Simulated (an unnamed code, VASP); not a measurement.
# Two plane-wave programs on Ti3Al

Contents of INCAR:

```
SYSTEM = Ti3Al
PREC = Accurate ; ENCUT = 520
EDIFF = 1E-6 ; ISMEAR = 0
SIGMA = 0.15 ; LREAL = .FALSE.
LASPH = .TRUE. ; NELM = 100
ALGO = Fast ; ISIF = 2
LWAVE = .FALSE. ; LCHARG = .FALSE.
GGA = PE ; NBANDS = 28
```

File KPOINTS:

```
regular mesh
0
G
  15 15 6
  0 0 0
```

The input POSCAR:

```
Ti3Al
1.0
    2.8794395691      0.0000000000      0.0000000000
   -1.4397197845      2.4936678155      0.0000000000
    0.0000000000      0.0000000000      9.5568599297
Ti Al
3 1
Direct
    0.6666666667      0.3333333333      0.0000000000
    0.3333333333      0.6666666667      0.7667062293
    0.3333333333      0.6666666667      0.2332937707
    0.6666666667      0.3333333333      0.5000000000
```

Input for the unnamed code:

```yaml
crystal:
  lattice:
    - [2.8794395691, 0.0, 0.0]
    - [-1.4397197845, 2.4936678155, 0.0]
    - [0.0, 0.0, 9.5568599297]
  atoms:
    - { symbol: Ti, position: [0.6666666667, 0.3333333333, 0.0] }
    - { symbol: Ti, position: [0.3333333333, 0.6666666667, 0.7667062293] }
    - { symbol: Ti, position: [0.3333333333, 0.6666666667, 0.2332937707] }
    - { symbol: Al, position: [0.6666666667, 0.3333333333, 0.5] }
basis:
  ecutwfc: 520.0
kpoints:
  mp_grid: { grid: [15, 15, 6] }
hamiltonian:
  xc: pbe
  pseudopotentials: { kind: paw, paw: { folder: soft_1 } }
scf:
  occupations: { method: gaussian, width: 0.15 }
output:
  forces: true
  stress: true
  eigenvalues: true
```

Alike in both runs: task single point; functional PBE; k mesh 15 × 15 × 6; occupations gaussian, width 0.15 eV; no spin polarisation.

```csv
,VASP,unnamed code
version,VASP 6.6.1,unnamed code
potentials or method,"VASP PAW PBE potentials, release 64 (Ti_sv, Al)","scalar-relativistic, plane waves, PAW"
plane-wave cutoff (eV),520,520
valence electrons in the cell,39,39
```

The unnamed code gave:

* gap on the k mesh at the Fermi level (eV): none
* pressure (GPa): 1.5
* traceless stress, the component that is largest in VASP (GPa): -5.66
* rms of the force components (eV/Å): 0.467

Task: Estimate VASP's values.

Result: gap on the k mesh at the Fermi level (eV): none; pressure (GPa): 1.3; traceless stress, the component that is largest in VASP (GPa): -5.59; rms of the force components (eV/Å): 0.462.

Atom by atom the forces differ by 0.005 eV/Å (rms over components). A gap of «none» marks a metal or a gap that the smearing closes.

Run times:

|  | unnamed code | VASP |
| --- | --- | --- |
| wall time | 26 s | not given |
| run on | 2 threads | 1 core |
| processor | Arm Neoverse N1 | Intel Xeon 8259CL |
| launch command | `dft run input.yaml --threads 2 --pin off --max-ram 4096MiB --backend cpu --events-out ev --progress --plain --runs-dir out` | `mpirun -np 1 vasp_std > vasp.out` |

Each time is that of a single run on a host shared with other jobs, which can slow it. A run may also have computed things that aren't shown. The unnamed code was a development build.
